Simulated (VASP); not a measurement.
# Os (P4/mmm) in VASP: further runs

Runs on Os. Level: PBE. Tasks: single point.

Everything below comes from runs of VASP 6.6.1. Logs are shortened: lines on timing, memory, paths and dates and some standing lists are left out, and cuts for length are marked.

## 1. The cell of the first run

Symmetry: P4/mmm, No. 123, tetragonal system. The conventional cell has a = 2.664 Å, b = 2.664 Å, c = 2.397 Å, α = 90.00°, β = 90.00°, γ = 90.00°. Os (site symmetry 4/mmm) has 6 Os at 2.40 to 2.66 Å within 3.2 Å.

The cell was generated, and may not be a known phase.

## 2. Single point, PBE

File INCAR:

```
ALGO = Normal
EDIFF = 1E-6
ENCUT = 600
GGA = PE
GGA_COMPAT = F
ISIF = 2
ISMEAR = 0
LASPH = T
LCHARG = F
LREAL = F
LWAVE = F
NBANDS = 10
NELM = 120
PREC = Accurate
SIGMA = 0.1
```

File KPOINTS:

```
k-points
0
Gamma
  6 6 8
```

File POSCAR:

```
Os
1.0
    2.6636640248      0.0000000000      0.0000000000
    0.0000000000      2.6636640248      0.0000000000
    0.0000000000      0.0000000000      2.3965694536
Os
1
Direct
    0.0000000000      0.0000000000      0.0000000000
```

Potentials or basis: VASP PAW PBE potentials, release 64 (Os).

The run is started by

```
$ cat potpaw_PBE.64/Os/POTCAR > POTCAR
$ mpirun -np 1 vasp_std > vasp.out
```

OUTCAR:

```text
EDIFF = 1E-6
   ENCUT = 600
   GGA = PE
   ISIF = 2
   ISMEAR = 0
   LASPH = T
   LREAL = F
   NELM = 120
   PREC = Accurate

 ion  position               nearest neighbor table
   1  0.000  0.000  0.000-

  LATTYP: Found a simple tetragonal cell.
 ALAT       =     2.6636640248
 C/A-ratio  =     0.8997266289

  Lattice vectors:

 A1 = (   2.6636640248,   0.0000000000,   0.0000000000)
 A2 = (   0.0000000000,   2.6636640248,   0.0000000000)
 A3 = (   0.0000000000,   0.0000000000,   2.3965694536)

Analysis of symmetry for initial positions (statically):
=====================================================================
 Subroutine PRICEL returns:
 Original cell was already a primitive cell.

 Routine SETGRP: Setting up the symmetry group for a
 simple tetragonal supercell.

 Subroutine GETGRP returns: Found 16 space group operations
 (whereof 16 operations were pure point group operations)
 out of a pool of 16 trial point group operations.

The static configuration has the point symmetry D_4h.

Analysis of symmetry for dynamics (positions and initial velocities):
=====================================================================
 Subroutine PRICEL returns:
 Original cell was already a primitive cell.

 Routine SETGRP: Setting up the symmetry group for a
 simple tetragonal supercell.

 Subroutine GETGRP returns: Found 16 space group operations
 (whereof 16 operations were pure point group operations)
 out of a pool of 16 trial point group operations.

The dynamic configuration has the point symmetry D_4h.

 Subroutine INISYM returns: Found 16 space group operations
 (whereof 16 operations are pure point group operations),
 and found     1 'primitive' translations

----------------------------------------------------------------------------------------

                                     Primitive cell

  volume of cell :      17.0039

  direct lattice vectors                    reciprocal lattice vectors
     2.663664025  0.000000000  0.000000000     0.375422722  0.000000000  0.000000000
     0.000000000  2.663664025  0.000000000     0.000000000  0.375422722  0.000000000
     0.000000000  0.000000000  2.396569454     0.000000000  0.000000000  0.417263100

  length of vectors
     2.663664025  2.663664025  2.396569454     0.375422722  0.375422722  0.417263100

  position of ions in fractional coordinates (direct lattice)
     0.000000000  0.000000000  0.000000000

  ion indices of the primitive-cell ions
   primitive index   ion index
                 1           1

----------------------------------------------------------------------------------------

 KPOINTS: k-points

Automatic generation of k-mesh.
 Grid dimensions read from file:
 generate k-points for:    6    6    8

 Generating k-lattice:

  Cartesian coordinates                     Fractional coordinates (reciprocal lattice)
     0.062570454  0.000000000  0.000000000     0.166666667  0.000000000  0.000000000
     0.000000000  0.062570454  0.000000000     0.000000000  0.166666667  0.000000000
     0.000000000  0.000000000  0.052157888     0.000000000  0.000000000  0.125000000

  Length of vectors
     0.062570454  0.062570454  0.052157888

  Shift w.r.t. Gamma in fractional coordinates (k-lattice)
     0.000000000  0.000000000  0.000000000

 Subroutine IBZKPT returns following result:
 ===========================================

 Found     50 irreducible k-points:

 Following reciprocal coordinates:
            Coordinates               Weight
  0.000000  0.000000  0.000000      1.000000
  0.166667  0.000000  0.000000      4.000000
  0.333333  0.000000  0.000000      4.000000
  0.500000  0.000000  0.000000      2.000000
  0.166667  0.166667  0.000000      4.000000
  0.333333  0.166667  0.000000      8.000000
[... 16 lines left out ...]
  0.333333  0.000000  0.250000      8.000000
  0.500000  0.000000  0.250000      4.000000
 [... further k-points ...]
   k-points           NKPTS =     50   k-points in BZ     NKDIM =     50   number of bands    NBANDS=     10
   number of dos      NEDOS =    301   number of ions     NIONS =      1
   total plane-waves  NPLWV =  11520
   dimension x,y,z NGX =    24 NGY =   24 NGZ =   20
   dimension x,y,z NGXF=    48 NGYF=   48 NGZF=   40
   ions per type =               1
   NGX,Y,Z   is equivalent  to a cutoff of  14.98, 14.98, 13.87 a.u.
   NGXF,Y,Z  is equivalent  to a cutoff of  29.96, 29.96, 27.75 a.u.
 SYSTEM =  unknown system
   PREC   = accura    normal or accurate (medium, high low for compatibility)
   ISTART =      0    job   : 0-new  1-cont  2-samecut
   ICHARG =      2    charge: 1-file 2-atom 10-const
   ISPIN  =      1    spin polarized calculation?
   LNONCOLLINEAR =      F non collinear calculations
   LSORBIT =      F    spin-orbit coupling
   LASPH  =      T    aspherical Exc in radial PAW
   ENCUT  =  600.0 eV  44.10 Ry    6.64 a.u.   5.32  5.32  4.79*2*pi/ulx,y,z
   NELM   =    120;   NELMIN=  2; NELMDL= -5     # of ELM steps
   EDIFF  = 0.1E-05   stopping-criterion for ELM
   LREAL  =      F    real-space projection
   EDIFFG = 0.1E-04   stopping-criterion for IOM
   NSW    =      0    number of steps for IOM
   IBRION =     -1    ionic relax: 0-MD 1-quasi-New 2-CG
   NFREE  =      0    steps in history (QN), initial steepest desc. (CG)
   ISIF   =      2    stress and relaxation
   ISYM   =      2    0-nonsym 1-usesym 2-fastsym
   POTIM  = 0.5000    time-step for ionic-motion
   TEBEG  =    0.0;   TEEND  =   0.0 temperature during run
   PSTRESS=    0.0 pullay stress
   NELECT =       8.0000    total number of electrons
   NUPDOWN=      -1.0000    fix difference up-down
   EMIN   =  10.00;   EMAX   =-10.00  energy-range for DOS
   EFERMI =   0.00;   METHOD = LEGACY
   ISMEAR =     0;   SIGMA  =   0.10  broadening in eV -4-tet -1-fermi 0-gaus
   EFERMI_NEDOS =   21; number of points for ismear=-14 and -15
   IALGO  =     38    algorithm
   IMIX   =      4    mixing-type and parameters
     AMIX     =   0.40;   BMIX     =  1.00
     AMIX_MAG =   1.60;   BMIX_MAG =  1.00
  volume/ion in A,a.u.               =      17.00       114.75
  Fermi-wavevector in a.u.,A,eV,Ry     =   1.273274  2.406139 22.058127  1.621227
  Thomas-Fermi vector in A             =   2.406106
   LORBIT       =      0    0 simple, 1 ext, 2 COOP (PROOUT), +10 PAW based schemes
   GGA     = PE    functional components
   LHFCALC =     F    Hartree Fock is set to
   AEXX    =    0.0000 exact exchange contribution
   IVDW    =     0    specifies the selected vdW correction
   LEPSILON=     F    determine dielectric tensor
   LRPA    =     F    only Hartree local field effects (RPA)
 non-spin polarized calculation
 Gauss-broadening in eV      SIGMA  =   0.10
  energy-cutoff  :      600.00
  volume of cell :       17.00
 maximum number of plane-waves:       586
 NGX is ok and might be reduce to    24

 number of electron       8.0000000 magnetization

 Free energy of the ion-electron system (eV)
  ---------------------------------------------------
  ext. energy  EPLUGINS =         0.00000000
  ---------------------------------------------------
  free energy    TOTEN  =        -9.71574052 eV

  energy without entropy =       -9.71140578  energy(sigma->0) =       -9.71357315

 E-fermi :   7.0538     XC(G=0): -12.7650

 val. band max:        6.9614258414   @ k =   0.3333   0.0000   0.2500
 cond. band min:       7.0869192434   @ k =   0.3333   0.0000   0.3750
 fundamental gap:      0.1254934020
 Fermi energy:         7.0538465600

 k-point     1 :       0.0000    0.0000    0.0000
  band No.  band energies     occupation
      1      -2.3630      2.00000
      2       0.6369      2.00000
      3       1.3606      2.00000
      4       8.4343      0.00000
      5       9.5859      0.00000
      6       9.5859      0.00000
      7      20.8907      0.00000
      8      20.8907      0.00000
      9      25.5336      0.00000
     10      27.7358      0.00000

 k-point     2 :       0.1667    0.0000    0.0000
  band No.  band energies     occupation
      1      -1.6717      2.00000
      2       0.8822      2.00000
      3       2.0324      2.00000
      4       7.6030      0.00000
      5       8.9385      0.00000
      6       9.6401      0.00000
      7      17.7833      0.00000
      8      22.3771      0.00000
      9      26.8657      0.00000
     10      27.1880      0.00000

 k-point     3 :       0.3333    0.0000    0.0000
  band No.  band energies     occupation
      1      -0.4024      2.00000
      2       1.3263      2.00000
      3       4.0756      2.00000
      4       6.2718      2.00000
      5       7.8345      0.00000
      6       9.7501      0.00000
      7      14.0621      0.00000
      8      23.9586      0.00000
      9      25.3204      0.00000
     10      29.3291      0.00000

 k-point     4 :       0.5000    0.0000    0.0000
  band No.  band energies     occupation
      1       0.1766      2.00000
      2       1.6008      2.00000
      3       5.5275      2.00000
      4       5.7109      2.00000
      5       7.3507      0.00003
      6       9.8061      0.00000
      7      12.5451      0.00000
      8      22.5711      0.00000
      9      27.0405      0.00000
     10      27.3819      0.00000
[... 222 lines left out ...]
 k-point    22 :       0.1667    0.0000    0.2500
  band No.  band energies     occupation
      1       0.2887      2.00000
      2       2.5133      2.00000
      3       3.7821      2.00000
      4       6.1765      2.00000
      5       6.8339      1.99813
      6       8.0099      0.00000
      7      19.2188      0.00000
      8      20.6805      0.00000
      9      25.9819      0.00000
     10      26.1621      0.00000

 k-point    23 :       0.3333    0.0000    0.2500
  band No.  band energies     occupation
      1       1.3755      2.00000
      2       2.6748      2.00000
      3       4.6622      2.00000
      4       6.6718      2.00000
      5       6.9614      1.80880
      6       7.1412      0.21662
      7      16.0478      0.00000
      8      21.5114      0.00000
      9      25.9620      0.00000
     10      29.2889      0.00000

 k-point    24 :       0.5000    0.0000    0.2500
  band No.  band energies     occupation
      1       2.1103      2.00000
      2       2.1406      2.00000
      3       4.7032      2.00000
      4       6.1937      2.00000
      5       7.1916      0.05145
      6       9.9780      0.00000
      7      12.7795      0.00000
      8      23.9742      0.00000
      9      24.9011      0.00000
     10      25.3066      0.00000

 [... further k-points ...]
[... 5 lines left out ...]
  --------------------------------------------------------------------------------------
  -------------------------------------------------------------------------------------
  Total       -0.0065946     -0.0065946     -0.1684963      0.0000000      0.0000000      0.0000000
  in kB       -0.6213652     -0.6213652    -15.8763957      0.0000000      0.0000000      0.0000000
  external PRESSURE =      -5.7063754 kB  Pullay stress =       0.0000000 kB

 VOLUME and BASIS-vectors are now :
 -----------------------------------------------------------------------------
  energy-cutoff  :      600.00
  volume of cell :       17.00
      direct lattice vectors                 reciprocal lattice vectors
     2.663664025  0.000000000  0.000000000     0.375422722  0.000000000  0.000000000
     0.000000000  2.663664025  0.000000000     0.000000000  0.375422722  0.000000000
     0.000000000  0.000000000  2.396569454     0.000000000  0.000000000  0.417263100

 POSITION                                       TOTAL-FORCE (eV/Angst)
 -----------------------------------------------------------------------------------
      0.00000      0.00000      0.00000         0.000000      0.000000      0.000000
 -----------------------------------------------------------------------------------
    total drift:                               -0.000000     -0.000000      0.000000

  FREE ENERGIE OF THE ION-ELECTRON SYSTEM (eV)
  ---------------------------------------------------
  free  energy   TOTEN  =        -9.7157405174 eV

  energy  without entropy=       -9.7114057824  energy(sigma->0) =       -9.71357315
```

It took 6.3 s on 1 thread of Intel Xeon (Emerald Rapids), shared host; peak memory 0.14 GiB.

Results:

```yaml
Free_energy: -9.7157 eV
Pressure: -0.6 GPa
Band_gap_on_the_k_mesh: zero (bands 4 and 5 overlap by 4.89 eV)
```

Stress tensor (GPa, compression positive):
```
-0.06  0.00  0.00
 0.00 -0.06  0.00
 0.00  0.00 -1.59
```

Caveat: the k points lie up to 0.39 Å⁻¹ apart, too coarse for converged energies and pressures of a metal; spin-orbit coupling is left out, which moves the levels of the heavy elements.

## 3. Single point, PBE, collinear spin

File INCAR:

```
PREC = Accurate
ENCUT = 600
EDIFF = 1E-6
ISMEAR = 0
SIGMA = 0.1
LREAL = False
LASPH = True
NELM = 200
ALGO = Normal
ISIF = 2
LWAVE = False
LCHARG = False
ISPIN = 2
MAGMOM = 1
LORBIT = 11
LMAXMIX = 4
GGA = PE
NBANDS = 14
GGA_COMPAT = False
```

File KPOINTS:

```
Automatic mesh
0
Gamma
  6 6 8
```

POSCAR is that of step 2.

Potentials or basis: VASP PAW PBE potentials, release 64 (Os).

The run is started by

```
$ cat potpaw_PBE.64/Os/POTCAR > POTCAR
$ mpirun -np 1 vasp_std > vasp.out
```

Run time: 13 s. Hardware: 1 thread of Intel Xeon 8481C, shared host; peak memory 0.16 GiB.

It converged, with:

- Free energy: -9.7157 eV
- Pressure: -0.6 GPa
- Band gap on the k mesh: zero (filled and empty bands overlap)
- Net moment: 0.00 μB per cell
- Valence electrons inside the program's atomic spheres: Os 7.29

Stress tensor (GPa, compression positive):
```
-0.07  0.00  0.00
 0.00 -0.07  0.00
 0.00  0.00 -1.56
```

Levels at points of the mesh, in eV from the Fermi level:
Spin up:
```csv
k point,band 1,band 2,band 3,band 4,band 5,band 6,band 7,band 8,band 9
"(0.00, 0.00, 0.00)",-9.42,-6.42,-5.69,1.38,2.53,2.53,13.84,13.84,18.48
"(0.50, 0.00, 0.00)",-6.88,-5.45,-1.53,-1.34,0.30,2.75,5.49,15.52,19.99
"(0.50, 0.50, 0.00)",-6.24,-5.87,0.69,0.69,3.37,3.47,3.47,10.33,13.98
"(0.00, 0.00, 0.50)",-5.32,-4.34,-2.27,-2.27,-0.37,2.00,9.49,14.64,20.29
"(0.50, 0.00, 0.50)",-6.89,-3.90,-1.77,-0.32,4.66,4.88,4.93,13.71,14.34
"(0.50, 0.50, 0.50)",-5.79,-5.79,-4.21,3.83,5.39,8.57,10.71,10.71,11.62
```
Spin down:
```
           k point  band 1  band 2  band 3  band 4  band 5  band 6  band 7  band 8
(0.00, 0.00, 0.00)   -9.42   -6.42   -5.69    1.38    2.53    2.53   13.84   13.84
(0.50, 0.00, 0.00)   -6.88   -5.45   -1.53   -1.34    0.30    2.75    5.49   15.52
(0.50, 0.50, 0.00)   -6.24   -5.87    0.69    0.69    3.37    3.47    3.47   10.33
(0.00, 0.00, 0.50)   -5.32   -4.34   -2.27   -2.27   -0.37    2.00    9.49   14.64
(0.50, 0.00, 0.50)   -6.89   -3.90   -1.77   -0.33    4.66    4.88    4.93   13.71
(0.50, 0.50, 0.50)   -5.79   -5.79   -4.21    3.83    5.39    8.57   10.71   10.71
```

Caveat: the k points lie up to 0.39 Å⁻¹ apart, too coarse for converged energies and pressures of a metal; spin-orbit coupling is left out, which moves the levels of the heavy elements.

The gap in the log of VASP goes by the Fermi energy; the results here count the filled bands.